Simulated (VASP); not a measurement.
## AlFe3B: single point with LDA

The system is AlFe3B.

```
CELL_PARAMETERS angstrom
3.69018 -0.18669 -0.17711
-0.18669 3.99242 0.10751
-0.17711 0.10751 3.78858
ATOMIC_POSITIONS crystal
Al 0.50000 0.50000 0.50000
Fe 0.50000 0.00000 0.00000
Fe 0.00000 0.50000 0.00000
Fe 0.00000 0.00000 0.50000
B 0.00000 0.00000 0.00000
```

```json
{
 "Program": "VASP 6.6.1",
 "Task": "single point",
 "Functional": "LDA",
 "Potentials or basis": "VASP PAW LDA potentials, release 64 (Al, Fe, B)",
 "Cutoff": "600 eV",
 "k mesh": "3 × 3 × 3",
 "Occupations": "gaussian, width 0.1 eV",
 "Spin": "collinear spin",
 "Starting moments": "[-0.13, 1.53, 1.53, 1.53, -0.12] μB"
}
```

* Pressure: -9.8 GPa
* Net moment: 3.82 μB per cell
* Site moments: Al -0.05; Fe +1.34, +1.45, +1.22; B -0.10 μB
* Valence electrons inside the program's atomic spheres: Al 0.76; Fe 7.60, 7.40, 7.53; B 2.12

Stress tensor (GPa, compression positive):
```
  1.68   4.91   6.80
  4.91 -22.99  -3.01
  6.80  -3.01  -8.00
```

Levels at points of the mesh, in eV from the Fermi level:
Spin up:
```tsv
k point	band 13	band 14	band 15	band 16	band 17	band 18	band 19	band 20	band 21	band 22
(0.00, 0.00, 0.00)	-1.06	-1.06	-0.84	-0.37	-0.21	-0.02	0.25	4.14	4.35	4.77
```
Spin down:
```tsv
k point	band 9	band 10	band 11	band 12	band 13	band 14	band 15	band 16	band 17	band 18
(0.00, 0.00, 0.00)	-1.58	-1.03	-0.54	-0.11	0.16	0.22	0.42	1.03	1.10	1.20
```

Wall time 77 s on 1 thread of Intel(R) Xeon(R) Processor (Emerald Rapids) (shared host), peak memory 0.18 GiB.

Caveat: the k points lie up to 0.57 Å⁻¹ apart.
